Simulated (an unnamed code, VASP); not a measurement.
# Two plane-wave programs on GaP

```xyz
2
Lattice="0.0908 2.8162 2.8162 2.8162 0.0908 2.8162 2.8162 2.8162 0.0908" Properties=species:S:1:pos:R:3 pbc="T T T"
Ga    0.0089    0.0089    0.0089
P     1.4219    1.4219    1.4219
```

Change from the starting cell: shear_111 strain +5.0%.

Alike in both runs: task single point; functional PBE; k mesh 8 × 8 × 8; occupations fermi-dirac, width 0.02 eV; no spin polarisation.

```csv
,VASP,unnamed code
version,VASP 6.6.1,unnamed code
potentials or method,"VASP PAW PBE potentials, release 64 (Ga_d, P)","plane waves, PAW"
plane-wave cutoff (eV),500,420
valence electrons in the cell,18,18
```

```csv
,VASP,unnamed code,unnamed code less VASP
gap on the k mesh at the Fermi level (eV),1.21,1.21,+0.005
pressure (GPa),-1.3,-1.3,+0.03
"traceless stress, the component that is largest in VASP (GPa)",-2.11,-2.11,-0.006
rms of the force components (eV/Å),0.015,0.017,+0.0020
```

Atom by atom the forces differ by 0.002 eV/Å (rms over components).
